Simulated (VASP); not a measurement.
Wanted: the native input for a VASP 6.6.1 run.

```yaml
Task: single point
Functional: r2SCAN
Potentials_or_basis: VASP PAW PBE potentials, release 64 (Nb_sv, Sn_d)
Cutoff: 520 eV
k_mesh: 6 × 6 × 6
Occupations: gaussian, width 0.05 eV
Spin: no spin polarisation
Dipole_correction: no
Further_INCAR_settings: ALGO = Normal; EDIFF = 1e-06; NBANDS = 63
```

Crystal: Nb3Sn.

```
Nb Sn
1.0
     5.30343    0.00000    0.00000
     0.00000    5.30343    0.00000
     0.00000    0.00000    5.30343
Nb Sn
6 2
Direct
  0.25000 0.00000 0.50000
  0.50000 0.75000 0.00000
  0.75000 0.00000 0.50000
  0.50000 0.25000 0.00000
  0.00000 0.50000 0.75000
  0.00000 0.50000 0.25000
  0.00000 0.00000 0.00000
  0.50000 0.50000 0.50000
```

The input as run:

POSCAR

```
Nb3Sn
1.0
    5.3034316929      0.0000000000      0.0000000000
    0.0000000000      5.3034316929      0.0000000000
    0.0000000000      0.0000000000      5.3034316929
Nb Sn
6 2
Direct
    0.2500000000      0.0000000000      0.5000000000
    0.5000000000      0.7500000000      0.0000000000
    0.7500000000      0.0000000000      0.5000000000
    0.5000000000      0.2500000000      0.0000000000
    0.0000000000      0.5000000000      0.7500000000
    0.0000000000      0.5000000000      0.2500000000
    0.0000000000      0.0000000000      0.0000000000
    0.5000000000      0.5000000000      0.5000000000
```

INCAR.step1

```
PREC = Accurate
ENCUT = 520
ISMEAR = 0
SIGMA = 0.05
LREAL = False
LASPH = True
NELM = 60
NBANDS = 63
GGA = PE
ALGO = Normal
EDIFF = 1E-4
LWAVE = True
LCHARG = False
```

INCAR.step2

```
PREC = Accurate
ENCUT = 520
EDIFF = 1E-6
ISMEAR = 0
SIGMA = 0.05
LREAL = False
LASPH = True
NELM = 60
ALGO = Normal
ISIF = 2
LWAVE = False
LCHARG = False
METAGGA = R2SCAN
LMIXTAU = True
NBANDS = 63
ISTART = 1
```

KPOINTS

```
Automatic mesh
0
Gamma
  6 6 6
```

Potentials or basis: VASP PAW PBE potentials, release 64 (Nb_sv, Sn_d).

Command:

```bash
$ cat potpaw_PBE.64/Nb_sv/POTCAR potpaw_PBE.64/Sn_d/POTCAR > POTCAR
$ cp INCAR.step1 INCAR
$ mpirun -np 1 vasp_std > vasp.out
$ cp INCAR.step2 INCAR
$ mpirun -np 1 vasp_std > vasp.out
```

It gave:

- Pressure: -0.1 GPa
- Band gap on the k mesh: zero (bands 53 and 54 overlap by 0.62 eV)

Caveat: the PAW data sets were made with another functional, which shifts forces and pressure a little; spin-orbit coupling is left out, which moves the levels of the heavy elements.

Run time: 11 min on 1 thread of AMD EPYC 7R13 Processor (Zen 3), with other jobs on the host, peak memory 0.3 GiB.
